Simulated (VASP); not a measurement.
# Ge (Im-3m) in VASP: further runs

Runs on Ge. Level: PBE. Tasks: single point, relaxation of cell and atoms.

All numbers are computed with VASP 6.6.1; they aren't measurements. Logs are shortened: lines on timing, memory, paths and dates and some standing lists are left out, and cuts for length are marked.

## Step 1: The cell of the first run

Symmetry: Im-3m, No. 229, cubic system. The conventional cell has a = 3.415 Å, b = 3.415 Å, c = 3.415 Å, α = 90.00°, β = 90.00°, γ = 90.00°. Within 3.9 Å of Ge (site symmetry m-3m) lie 14 Ge at 2.96 to 3.41 Å.

This isn't the form of Ge at room conditions, which is diamond.

## Step 2: Single point, PBE (19.91 Å³/atom)

Input file INCAR:

```
SYSTEM = Ge
PREC = Accurate ; ENCUT = 520
EDIFF = 1E-6 ; ISMEAR = -1
SIGMA = 0.03 ; LREAL = .False.
LASPH = .True. ; NELM = 80
ALGO = Normal ; ISIF = 2
LWAVE = .False. ; LCHARG = .False.
GGA = PE ; NBANDS = 13
```

Input file KPOINTS:

```
Automatic mesh
0
Gamma
  20 20 20
  0 0 0
```

Input file POSCAR:

```
Ge
1.0
   -1.7073805727      1.7073805727      1.7073805727
    1.7073805727     -1.7073805727      1.7073805727
    1.7073805727      1.7073805727     -1.7073805727
Ge
1
Direct
    0.0000000000      0.0000000000      0.0000000000
```

Potentials or basis: VASP PAW PBE potentials, release 64 (Ge_d).

Command:

```console
cat potpaw_PBE.64/Ge_d/POTCAR > POTCAR
mpirun -np 1 vasp_std > vasp.out
```

OUTCAR:

```text
SYSTEM = Ge
   PREC = Accurate
   ENCUT = 520
   EDIFF = 1E-6
   ISMEAR = -1
   LREAL = .False.
   LASPH = .True.
   NELM = 80
   ISIF = 2
   GGA = PE

 ion  position               nearest neighbor table
   1  0.000  0.000  0.000-

  LATTYP: Found a body centered cubic cell.
 ALAT       =     3.4147611454

  Lattice vectors:

 A1 = (  -1.7073805727,   1.7073805727,   1.7073805727)
 A2 = (   1.7073805727,  -1.7073805727,   1.7073805727)
 A3 = (   1.7073805727,   1.7073805727,  -1.7073805727)

Analysis of symmetry for initial positions (statically):
=====================================================================
 Subroutine PRICEL returns:
 Original cell was already a primitive cell.

 Routine SETGRP: Setting up the symmetry group for a
 body centered cubic supercell.

 Subroutine GETGRP returns: Found 48 space group operations
 (whereof 48 operations were pure point group operations)
 out of a pool of 48 trial point group operations.

The static configuration has the point symmetry O_h .

Analysis of symmetry for dynamics (positions and initial velocities):
=====================================================================
 Subroutine PRICEL returns:
 Original cell was already a primitive cell.

 Routine SETGRP: Setting up the symmetry group for a
 body centered cubic supercell.

 Subroutine GETGRP returns: Found 48 space group operations
 (whereof 48 operations were pure point group operations)
 out of a pool of 48 trial point group operations.

The dynamic configuration has the point symmetry O_h .

 Subroutine INISYM returns: Found 48 space group operations
 (whereof 48 operations are pure point group operations),
 and found     1 'primitive' translations

----------------------------------------------------------------------------------------

                                     Primitive cell

  volume of cell :      19.9091

  direct lattice vectors                    reciprocal lattice vectors
    -1.707380573  1.707380573  1.707380573     0.000000000  0.292846251  0.292846251
     1.707380573 -1.707380573  1.707380573     0.292846251  0.000000000  0.292846251
     1.707380573  1.707380573 -1.707380573     0.292846251  0.292846251  0.000000000

  length of vectors
     2.957269900  2.957269900  2.957269900     0.414147140  0.414147140  0.414147140

  position of ions in fractional coordinates (direct lattice)
     0.000000000  0.000000000  0.000000000

  ion indices of the primitive-cell ions
   primitive index   ion index
                 1           1

----------------------------------------------------------------------------------------

 KPOINTS: Automatic mesh

Automatic generation of k-mesh.
 Grid dimensions read from file:
 generate k-points for:   20   20   20

 Generating k-lattice:

  Cartesian coordinates                     Fractional coordinates (reciprocal lattice)
     0.000000000  0.014642313  0.014642313     0.050000000  0.000000000  0.000000000
     0.014642313  0.000000000  0.014642313     0.000000000  0.050000000  0.000000000
     0.014642313  0.014642313  0.000000000     0.000000000  0.000000000  0.050000000

  Length of vectors
     0.020707357  0.020707357  0.020707357

  Shift w.r.t. Gamma in fractional coordinates (k-lattice)
     0.000000000  0.000000000  0.000000000

 Subroutine IBZKPT returns following result:
 ===========================================

 Found    256 irreducible k-points:

 Following reciprocal coordinates:
            Coordinates               Weight
  0.000000  0.000000  0.000000      1.000000
  0.050000  0.000000  0.000000     12.000000
  0.100000  0.000000  0.000000     12.000000
  0.150000  0.000000  0.000000     12.000000
  0.200000  0.000000  0.000000     12.000000
  0.250000  0.000000  0.000000     12.000000
[... 16 lines left out ...]
  0.200000  0.100000  0.000000     48.000000
  0.250000  0.100000 -0.000000     48.000000
 [... further k-points ...]
   k-points           NKPTS =    256   k-points in BZ     NKDIM =    256   number of bands    NBANDS=     13
   number of dos      NEDOS =    301   number of ions     NIONS =      1
   total plane-waves  NPLWV =  13824
   dimension x,y,z NGX =    24 NGY =   24 NGZ =   24
   dimension x,y,z NGXF=    48 NGYF=   48 NGZF=   48
   ions per type =               1
   NGX,Y,Z   is equivalent  to a cutoff of  13.49, 13.49, 13.49 a.u.
   NGXF,Y,Z  is equivalent  to a cutoff of  26.98, 26.98, 26.98 a.u.
 SYSTEM =  Ge
   PREC   = accura    normal or accurate (medium, high low for compatibility)
   ISTART =      0    job   : 0-new  1-cont  2-samecut
   ICHARG =      2    charge: 1-file 2-atom 10-const
   ISPIN  =      1    spin polarized calculation?
   LNONCOLLINEAR =      F non collinear calculations
   LSORBIT =      F    spin-orbit coupling
   LASPH  =      T    aspherical Exc in radial PAW
   ENCUT  =  520.0 eV  38.22 Ry    6.18 a.u.   5.50  5.50  5.50*2*pi/ulx,y,z
   NELM   =     80;   NELMIN=  2; NELMDL= -5     # of ELM steps
   EDIFF  = 0.1E-05   stopping-criterion for ELM
   LREAL  =      F    real-space projection
   EDIFFG = 0.1E-04   stopping-criterion for IOM
   NSW    =      0    number of steps for IOM
   IBRION =     -1    ionic relax: 0-MD 1-quasi-New 2-CG
   NFREE  =      0    steps in history (QN), initial steepest desc. (CG)
   ISIF   =      2    stress and relaxation
   ISYM   =      2    0-nonsym 1-usesym 2-fastsym
   POTIM  = 0.5000    time-step for ionic-motion
   TEBEG  =    0.0;   TEEND  =   0.0 temperature during run
   PSTRESS=    0.0 pullay stress
   NELECT =      14.0000    total number of electrons
   NUPDOWN=      -1.0000    fix difference up-down
   EMIN   =  10.00;   EMAX   =-10.00  energy-range for DOS
   EFERMI =   0.00;   METHOD = LEGACY
   ISMEAR =    -1;   SIGMA  =   0.03  broadening in eV -4-tet -1-fermi 0-gaus
   EFERMI_NEDOS =   21; number of points for ismear=-14 and -15
   IALGO  =     38    algorithm
   IMIX   =      4    mixing-type and parameters
     AMIX     =   0.40;   BMIX     =  1.00
     AMIX_MAG =   1.60;   BMIX_MAG =  1.00
  volume/ion in A,a.u.               =      19.91       134.35
  Fermi-wavevector in a.u.,A,eV,Ry     =   1.455796  2.751055 28.835397  2.119342
  Thomas-Fermi vector in A             =   2.572789
   LORBIT       =      0    0 simple, 1 ext, 2 COOP (PROOUT), +10 PAW based schemes
   GGA     = PE    functional components
   LHFCALC =     F    Hartree Fock is set to
   AEXX    =    0.0000 exact exchange contribution
   IVDW    =     0    specifies the selected vdW correction
   LEPSILON=     F    determine dielectric tensor
   LRPA    =     F    only Hartree local field effects (RPA)
 non-spin polarized calculation
  energy-cutoff  :      520.00
  volume of cell :       19.91
 maximum number of plane-waves:       555
 NGX is ok and might be reduce to    24
   NGX = 11   NGY = 11   NGZ = 11

 number of electron      13.9999989 magnetization

 Free energy of the ion-electron system (eV)
  ---------------------------------------------------
  ext. energy  EPLUGINS =         0.00000000
  ---------------------------------------------------
  free energy    TOTEN  =        -4.17496198 eV

  energy without entropy =       -4.17302378  energy(sigma->0) =       -4.17399288

 E-fermi :   6.2191     XC(G=0): -11.0362

 val. band max:        6.2151919839   @ k =  -0.3000   0.3000   0.0500
 cond. band min:       6.2197928580   @ k =   0.2500   0.0500   0.0500
 fundamental gap:      0.0046008741
 Fermi energy:         6.2191440172

 k-point     1 :       0.0000    0.0000    0.0000
  band No.  band energies     occupation
      1     -18.5314      2.00000
      2     -18.5314      2.00000
      3     -18.5314      2.00000
      4     -18.4580      2.00000
      5     -18.4580      2.00000
      6      -6.5035      2.00000
      7      14.8316      0.00000
      8      14.8316      0.00000
      9      14.8316      0.00000
     10      20.7629      0.00000
     11      20.7629      0.00000
     12      20.7629      0.00000
     13      22.8822      0.00000

 k-point     2 :       0.0500    0.0000    0.0000
  band No.  band energies     occupation
      1     -18.5320      2.00000
      2     -18.5305      2.00000
      3     -18.5285      2.00000
      4     -18.4587      2.00000
      5     -18.4580      2.00000
      6      -6.4403      2.00000
      7      14.3224      0.00000
      8      14.5976      0.00000
      9      14.7738      0.00000
     10      20.2726      0.00000
     11      20.3669      0.00000
     12      21.1161      0.00000
     13      22.0061      0.00000

 k-point     3 :       0.1000    0.0000    0.0000
  band No.  band energies     occupation
      1     -18.5337      2.00000
      2     -18.5281      2.00000
      3     -18.5203      2.00000
      4     -18.4606      2.00000
      5     -18.4583      2.00000
      6      -6.2507      2.00000
      7      13.0490      0.00000
      8      14.0243      0.00000
      9      14.6049      0.00000
     10      19.3665      0.00000
     11      19.4201      0.00000
     12      21.7008      0.00000
     13      22.0539      0.00000

 k-point     4 :       0.1500    0.0000    0.0000
  band No.  band energies     occupation
      1     -18.5365      2.00000
      2     -18.5246      2.00000
      3     -18.5074      2.00000
      4     -18.4632      2.00000
      5     -18.4586      2.00000
      6      -5.9350      2.00000
      7      11.4088      0.00000
      8      13.3183      0.00000
      9      14.3415      0.00000
     10      18.3874      0.00000
     11      18.5851      0.00000
     12      21.5004      0.00000
     13      22.3706      0.00000

 k-point     5 :       0.2000    0.0000    0.0000
  band No.  band energies     occupation
      1     -18.5400      2.00000
      2     -18.5212      2.00000
      3     -18.4912      2.00000
      4     -18.4659      2.00000
      5     -18.4590      2.00000
      6      -5.4938      2.00000
      7       9.6441      0.00000
      8      12.6079      0.00000
      9      14.0155      0.00000
     10      17.5553      0.00000
     11      17.8392      0.00000
     12      21.5653      0.00000
     13      22.7896      0.00000
[... 257 lines left out ...]
 k-point    22 :       0.1500    0.1000    0.0000
  band No.  band energies     occupation
      1     -18.5368      2.00000
      2     -18.5237      2.00000
      3     -18.4852      2.00000
      4     -18.4673      2.00000
      5     -18.4592      2.00000
      6      -5.3051      2.00000
      7       9.5024      0.00000
      8      11.5509      0.00000
      9      13.3321      0.00000
     10      17.9680      0.00000
     11      18.6932      0.00000
     12      21.2061      0.00000
     13      23.3007      0.00000

 k-point    23 :       0.2000    0.1000    0.0000
  band No.  band energies     occupation
      1     -18.5401      2.00000
      2     -18.5202      2.00000
      3     -18.4705      2.00000
      4     -18.4682      2.00000
      5     -18.4596      2.00000
      6      -4.7411      2.00000
      7       7.8948      0.00000
      8      10.7425      0.00000
      9      12.8985      0.00000
     10      17.4167      0.00000
     11      18.5791      0.00000
     12      21.1564      0.00000
     13      24.6628      0.00000

 k-point    24 :       0.2500    0.1000   -0.0000
  band No.  band energies     occupation
      1     -18.5436      2.00000
      2     -18.5179      2.00000
      3     -18.4694      2.00000
      4     -18.4612      2.00000
      5     -18.4530      2.00000
      6      -4.0578      2.00000
      7       6.2621      0.38586
      8      10.1074      0.00000
      9      12.5033      0.00000
     10      16.9305      0.00000
     11      18.4342      0.00000
     12      21.3614      0.00000
     13      25.6793      0.00000

 [... further k-points ...]

------------------------ aborting loop because EDIFF is reached ----------------------------------------

  FORCE on cell =-STRESS in cart. coord.  units (eV):
  Direction    XX          YY          ZZ          XY          YZ          ZX
  --------------------------------------------------------------------------------------
  -------------------------------------------------------------------------------------
  Total       -0.2966772     -0.2966772     -0.2966772     -0.0000000      0.0000000      0.0000000
  in kB      -23.8750237    -23.8750237    -23.8750237     -0.0000000      0.0000000      0.0000000
  external PRESSURE =     -23.8750237 kB  Pullay stress =       0.0000000 kB

 VOLUME and BASIS-vectors are now :
 -----------------------------------------------------------------------------
  energy-cutoff  :      520.00
  volume of cell :       19.91
      direct lattice vectors                 reciprocal lattice vectors
    -1.707380573  1.707380573  1.707380573     0.000000000  0.292846251  0.292846251
     1.707380573 -1.707380573  1.707380573     0.292846251  0.000000000  0.292846251
     1.707380573  1.707380573 -1.707380573     0.292846251  0.292846251  0.000000000

 POSITION                                       TOTAL-FORCE (eV/Angst)
 -----------------------------------------------------------------------------------
      0.00000      0.00000      0.00000         0.000000      0.000000     -0.000000
 -----------------------------------------------------------------------------------
    total drift:                                0.000000      0.000000      0.000000

  FREE ENERGIE OF THE ION-ELECTRON SYSTEM (eV)
  ---------------------------------------------------
  free  energy   TOTEN  =        -4.1749619797 eV

  energy  without entropy=       -4.1730237757  energy(sigma->0) =       -4.17399288
```

Run time: 28 s. Hardware: 1 thread of Intel Xeon Platinum 8488C (Sapphire Rapids), shared host; peak memory 0.18 GiB.

Results:

* Free energy: -4.1750 eV
* Pressure: -2.4 GPa
* Band gap on the k mesh: zero (bands 7 and 8 overlap by 11.41 eV)

Levels at points of the mesh, in eV from the Fermi level:
```csv
k point,band 5,band 6,band 7,band 8,band 9,band 10
"(0.00, 0.00, 0.00)",-24.68,-12.72,8.61,8.61,8.61,14.54
"(0.50, 0.00, 0.00)",-24.63,-7.40,-5.01,4.14,6.43,9.14
"(0.50, 0.50, 0.50)",-24.64,-2.99,-0.41,-0.41,-0.41,4.43
```

## Step 3: Relaxation of cell and atoms, PBE

This run uses another cell than the first one, of 12.13 Å³/atom.

Input file INCAR:

```
SYSTEM = Ge
PREC = Accurate
ENCUT = 600
EDIFF = 1E-6
ISMEAR = -1
SIGMA = 0.03
LREAL = .FALSE.
LASPH = .TRUE.
NELM = 60
ALGO = Normal
ISIF = 3
LWAVE = .FALSE.
LCHARG = .FALSE.
GGA = PE
IBRION = 2
NSW = 100
EDIFFG = -0.005
```

Input file KPOINTS:

```
Automatic mesh
0
G
  20 20 20
  0 0 0
```

Input file POSCAR:

```
Ge
1.0
   -1.4473304923      1.4473304923      1.4473304923
    1.4473304923     -1.4473304923      1.4473304923
    1.4473304923      1.4473304923     -1.4473304923
Ge
1
Direct
    0.0000000000      0.0000000000      0.0000000000
```

Potentials or basis: VASP PAW PBE potentials, release 64 (Ge_d).

Command:

```console
cat potpaw_PBE.64/Ge_d/POTCAR > POTCAR
mpirun -np 1 vasp_std > vasp.out
```

Run time: 2.9 min. Hardware: 1 thread of Intel Xeon Platinum 8488C (Sapphire Rapids), shared host; peak memory 0.17 GiB.

It converged, with:

```yaml
Free_energy: -4.1735 eV
Relaxed_volume: 19.05 Å³/atom
Relaxed_cell: a = 2.914 Å, b = 2.914 Å, c = 2.914 Å, α = 109.47°, β = 109.47°, γ = 109.47°
Space_group_after_relaxing_to_0.1_Å: Im-3m (No. 229)
Energy_gained_by_relaxing: 1225.1 meV/atom
Ionic_steps: 22
Pressure_after_relaxing: 0.0 GPa
Band_gap_on_the_k_mesh: zero (bands 7 and 8 overlap by 12.02 eV)
```

The path:
```tsv
step	energy change (eV)	largest force (eV/Å)	pressure (GPa)	volume (Å³)
1	0.0000	0.0000	85.21	12.13
2	-0.8551	0.0000	-10.60	27.33
3	-1.2251	0.0000	-0.12	19.12
4	-1.2250	0.0000	0.24	18.96
5	-1.2250	0.0000	0.36	18.96
6	-1.2250	0.0000	0.37	18.96
7	-1.2250	0.0000	0.31	18.96
8	-1.2250	0.0000	0.33	18.96
9	-1.2250	0.0000	0.33	18.96
10	-1.2250	0.0000	0.33	18.96
11	-1.2250	0.0000	0.33	18.96
12	-1.2250	0.0000	0.33	18.96
13	-1.2250	0.0000	0.34	18.96
14	-1.2250	0.0000	0.34	18.96
15	-1.2251	0.0000	0.35	18.96
16	-1.2251	0.0000	0.36	18.96
17	-1.2251	0.0000	0.13	18.96
18	-1.2251	0.0000	0.33	18.97
19	-1.2251	0.0000	0.32	18.98
20	-1.2251	0.0000	0.20	19.00
21	-1.2251	0.0000	0.06	19.04
22	-1.2251	0.0000	0.00	19.05
```

Final structure:
```
Ge
1.0
    -1.68249    1.68249    1.68249
     1.68249   -1.68249    1.68249
     1.68249    1.68249   -1.68249
Ge
1
Direct
  0.00000 0.00000 0.00000
```

Levels at points of the mesh, in eV from the Fermi level:
```
           k point  band 4  band 5  band 6  band 7  band 8  band 9  band 10  band 11
(0.00, 0.00, 0.00)  -24.69  -24.69  -13.09    9.05    9.05    9.05    14.87    14.87
(0.50, 0.00, 0.00)  -24.69  -24.64   -7.46   -5.27    4.32    6.66     9.42     9.66
(0.50, 0.50, 0.50)  -24.65  -24.65   -2.70   -0.46   -0.46   -0.46     4.39     4.39
```

Caveat: the volume moved by over 15 % at a fixed basis, so the end points are rough.
